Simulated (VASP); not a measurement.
Wanted: the native input for a VASP 6.6.1 run.

```
Task                   : single point
Functional             : LDA
Potentials or basis    : VASP PAW LDA potentials, release 64 (Cd, Se)
Cutoff                 : 500 eV
k mesh                 : 15 × 15 × 8
Occupations            : gaussian, width 0.02 eV
Spin                   : no spin polarisation
Dipole correction      : no
Further INCAR settings : ALGO = Normal; EDIFF = 1e-06; NBANDS = 26
```

The structure of CdSe lies in POSCAR:

```
CdSe
1.0
    4.2474739660      0.0000000000      0.0000000000
   -2.1237369830      3.6784203565      0.0000000000
    0.0000000000      0.0000000000      6.9418459685
Cd Se
2 2
Direct
    0.6666666667      0.3333333333      0.5002620848
    0.3333333333      0.6666666667      1.0002620848
    0.6666666667      0.3333333333      0.8755979152
    0.3333333333      0.6666666667      0.3755979152
```

The input as run:

INCAR

```
SYSTEM = CdSe
PREC = Accurate
ENCUT = 500
EDIFF = 1E-6
ISMEAR = 0
SIGMA = 0.02
LREAL = .FALSE.
LASPH = .TRUE.
NELM = 120
ALGO = Normal
ISIF = 2
LWAVE = .FALSE.
LCHARG = .FALSE.
NBANDS = 26
GGA_COMPAT = .FALSE.
```

KPOINTS

```
Automatic mesh
0
G
  15 15 8
  0 0 0
```

Potentials or basis: VASP PAW LDA potentials, release 64 (Cd, Se).

Launch:

```bash
$ cat potpaw_LDA.64/Cd/POTCAR potpaw_LDA.64/Se/POTCAR > POTCAR
$ mpirun -np 1 vasp_std > vasp.out
```

It gave:

* Pressure: 0.5 GPa
* Band gap on the k mesh: 0.50 eV

Caveat: semilocal functionals underestimate gaps, and a narrow one can read as zero.

Run time: 7.1 min on 1 thread of Oxide Virtual Turin-like Processor (shared host), peak memory 0.38 GiB.
